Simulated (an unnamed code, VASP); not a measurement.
One calculation of Ge, two programs

Contents of INCAR:

```
  AGGAC = 1.0
  AGGAX = 1.0
  ALDAC = 0.0
  ALDAX = 1.0
  ALGO = Normal
  EDIFF = 1E-6
  EDIFFG = -0.01
  ENCUT = 600
  GGA = B5
  IBRION = 2
  ISIF = 3
  ISMEAR = -1
  IVDW = 13
  LASPH = True
  LCHARG = False
  LREAL = False
  LWAVE = False
  NELM = 80
  NSW = 60
  PREC = Accurate
  SIGMA = 0.05
  VDW_A1 = 0.44488865
  VDW_A2 = 4.0933009
  VDW_S6 = 1.0
  VDW_S8 = 2.34076671
```

Contents of KPOINTS:

```
k-points
0
Gamma
  11 11 11
```

File POSCAR:

```
Ge
1.0
   -0.0282083000      2.1019966500      2.1134578200
    2.0716247400     -0.0325513900      2.1178009100
    2.0429605600      2.0776755600     -0.0038872100
Ge
1
Direct
    0.0000000000      0.0000000000      0.0000000000
```

File input.yaml:

```yaml
crystal:
  lattice:
    - [-0.0282083, 2.10199665, 2.11345782]
    - [2.07162474, -0.03255139, 2.11780091]
    - [2.04296056, 2.07767556, -0.00388721]
  atoms:
    - { symbol: Ge, position: [0.0, 0.0, 0.0] }
hamiltonian:
  xc: blyp
  pseudopotentials: { kind: paw }
  dispersion: d4
kpoints:
  mp_grid: { grid: [11, 11, 11] }
scf:
  occupations: { method: fermi_dirac, width: 0.05 }
output:
  forces: true
  stress: true
  eigenvalues: true
relax:
  f_tol: 0.01
  max_steps: 40
  cell: { stress_tol: 0.05 }
```

Alike in both runs: task relaxation of cell and atoms; functional BLYP; dispersion D4; k mesh 11 × 11 × 11; occupations fermi-dirac, width 0.05 eV; no spin polarisation.

```csv
,VASP,unnamed code
version,VASP 6.6.1,unnamed code
potentials or method,"VASP PAW PBE potentials, release 64 (Ge_d)",unnamed-code PAW
plane-wave cutoff (eV),600,420
valence electrons in the cell,14,14
```

VASP gave:

| Quantity | Value |
| --- | --- |
| gap on the k mesh at the Fermi level, each at its own relaxed structure (eV) | none |
| relaxed volume (Å³/atom) | 24.18 |
| relaxed cell length with the largest relative difference (Å) | 3.241 |

Question: Estimate the unnamed code's values.

Answer: gap on the k mesh at the Fermi level, each at its own relaxed structure (eV): none; relaxed volume (Å³/atom): 22.39; relaxed cell length with the largest relative difference (Å): 3.156.

VASP's potentials were made for PBE, not for BLYP. A gap of «none» marks a metal or a gap that the smearing closes. One of these differences is far larger than is usual between the two programs; its cause wasn't traced.

Noted on VASP's run: the volume moved by over 15 %. Noted on the unnamed code's run: the volume moved by over 15 %; the plane-wave basis is chosen anew once the cell has moved, so the energies of steps on either side of that aren't comparable.

How long it took:

- unnamed code: 103 s of wall time on 2 threads of an Arm Neoverse V1, started by `dft run input.yaml --threads 2 --pin off --max-ram 5632MiB --backend cpu --events-out ev --progress --plain --runs-dir out`.

Each run was timed once on a shared host, so it is rough. The unnamed code's time covers its whole relaxation, of 19 steps. The unnamed code was a development build.
